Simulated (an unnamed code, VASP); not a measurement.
## One calculation of W, two programs

Contents of INCAR:

```
SYSTEM = W
PREC     = Accurate       ! precision mode
ENCUT    = 520            ! plane-wave cutoff, eV
EDIFF    = 1E-6           ! SCF threshold, eV
ISMEAR   = -1             ! smearing method
SIGMA    = 0.08           ! smearing width, eV
LREAL    = .FALSE.        ! projectors in reciprocal space
LASPH    = .TRUE.         ! aspherical terms in the spheres
NELM     = 150            ! most SCF steps
ALGO     = Normal         ! electronic algorithm
ISIF     = 2              ! what is computed and relaxed
LWAVE    = .FALSE.        ! write WAVECAR
LCHARG   = .FALSE.        ! write CHGCAR
MAGMOM   = 0 0 0 0 0 0 0 0 0 ! initial moments
LORBIT   = 11             ! projections on sites
LSORBIT  = .TRUE.         ! spin-orbit coupling
GGA_COMPAT= .FALSE.      
LORBMOM  = .TRUE.       
LMAXMIX  = 4              ! l up to which the mixer works
LDIPOL   = .TRUE.       
IDIPOL   = 3            
DIPOL    = 0.5 0.5 0.500
GGA      = PE             ! functional
NBANDS   = 55             ! bands
```

KPOINTS

```
regular mesh
0
G
  9 9 1
  0 0 0
```

File POSCAR:

```
W
1.0
    4.5020337158      0.0000000000      0.0000000000
   -2.2510168579      3.8988755666      0.0000000000
    0.0000000000      0.0000000000     17.8379000000
W
3
Direct
    0.1666666667      0.3333333333      0.4737015133
    0.5000000000      1.0000000000      0.4999998315
    0.8333333333      0.6666666667      0.5262986550
```

Input for the unnamed code:

```yaml
crystal:
  lattice:
    - [4.5020337158, 0.0, 0.0]
    - [-2.2510168579, 3.8988755666, 0.0]
    - [0.0, 0.0, 17.8379]
  atoms:
    - { symbol: W, position: [0.1666666667, 0.3333333333, 0.4737015133] }
    - { symbol: W, position: [0.5, 1.0, 0.4999998315] }
    - { symbol: W, position: [0.8333333333, 0.6666666667, 0.526298655] }
kpoints:
  mp_grid: { grid: [9, 9, 1] }
scf:
  occupations: { method: fermi_dirac, width: 0.08 }
hamiltonian:
  xc: pbe
  pseudopotentials: { kind: paw_fr }
output:
  forces: true
  stress: true
  eigenvalues: true
efield:
  axis: 3
  amplitude: 0
  dipole_correction: true
magnetization:
  noncollinear: true
  spin_orbit: true
```

Alike in both runs: task single point; functional PBE; k mesh 9 × 9 × 1; occupations fermi-dirac, width 0.08 eV; non-collinear spin, spin-orbit coupling.

```csv
,VASP,unnamed code
version,VASP 6.6.1,unnamed code
potentials or method,"VASP PAW PBE potentials, release 64 (W_sv)","PAW with the unnamed code's default frozen-core files, fully relativistic files with spin-orbit coupling"
plane-wave cutoff (eV),520,420
valence electrons in the cell,42,42
```

|  | VASP | unnamed code | unnamed code less VASP |
| --- | --- | --- | --- |
| rms of the force components (eV/Å) | 0.048 | 0.020 | -0.0278 |

Atom by atom the forces differ by 0.028 eV/Å (rms over components). The functional is the same, so the differences come from potentials, cutoffs and numerics.

Run times:

- unnamed code: 25 s of wall time on 1 thread of an Intel Xeon 6975P-C (Granite Rapids), started by `dft run input.yaml --threads 1 --pin off --max-ram 3584MiB --backend cpu --events-out ev --progress --plain --runs-dir out`.

Each run was timed once on a shared host, so it is rough. A time includes anything else that the run computed. The unnamed code was a development build.
